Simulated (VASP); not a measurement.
Here is a VASP 6.6.1 calculation.

INCAR

```
ALGO     = Normal         # electronic algorithm
DIPOL    = 0.5 0.5 0.500
EDIFF    = 1E-6           # SCF threshold, eV
ENCUT    = 520            # plane-wave cutoff, eV
GGA      = PE             # functional
IDIPOL   = 3            
ISIF     = 2              # what is computed and relaxed
ISMEAR   = -1             # smearing method
LASPH    = T              # aspherical terms in the spheres
LCHARG   = F              # write CHGCAR
LDIPOL   = T            
LREAL    = F              # projectors in reciprocal space
LWAVE    = F              # write WAVECAR
NBANDS   = 36             # bands
NELM     = 100            # most SCF steps
PREC     = Accurate       # precision mode
SIGMA    = 0.05           # smearing width, eV
```

File KPOINTS:

```
k-points
0
Gamma
  12 9 1
```

Contents of POSCAR:

```
Au
1.0
    2.9400990585      0.0000000000      0.0000000000
    0.0000000000      4.1579279633      0.0000000000
    0.0000000000      0.0000000000     21.8802000000
Au
5
Direct
    0.0000000000      0.0000000000      0.3697836719
    0.5000000000      0.5000000000      0.4291948294
    0.0000000000      0.0000000000      0.5000000000
    0.5000000000      0.5000000000      0.5708051708
    0.0000000000      0.0000000000      0.6302163279
```

Potentials or basis: VASP PAW PBE potentials, release 64 (Au).

The run is started by

```sh
$ cat potpaw_PBE.64/Au/POTCAR > POTCAR
$ mpirun -np 1 vasp_std > vasp.out
```

Problem. Estimate the largest force.

Solution. 0.010 eV/Å.

Problem. What does it give for the band gap on the k mesh?

Solution. Zero (an odd number of electrons rules out a gap without spin polarisation).

Forces on the atoms (eV/Å):
```
Au   0.000  0.000  0.010
Au   0.000  0.000 -0.005
Au   0.000  0.000  0.000
Au   0.000  0.000  0.005
Au   0.000  0.000 -0.010
```

Caveat: spin-orbit coupling is left out, which moves the levels of the heavy elements.

Time and hardware: the PBE single point behind this (5 atoms in its input) took 10 min on one MPI rank of Intel Xeon 8259CL. The host was shared, so the time is rough.
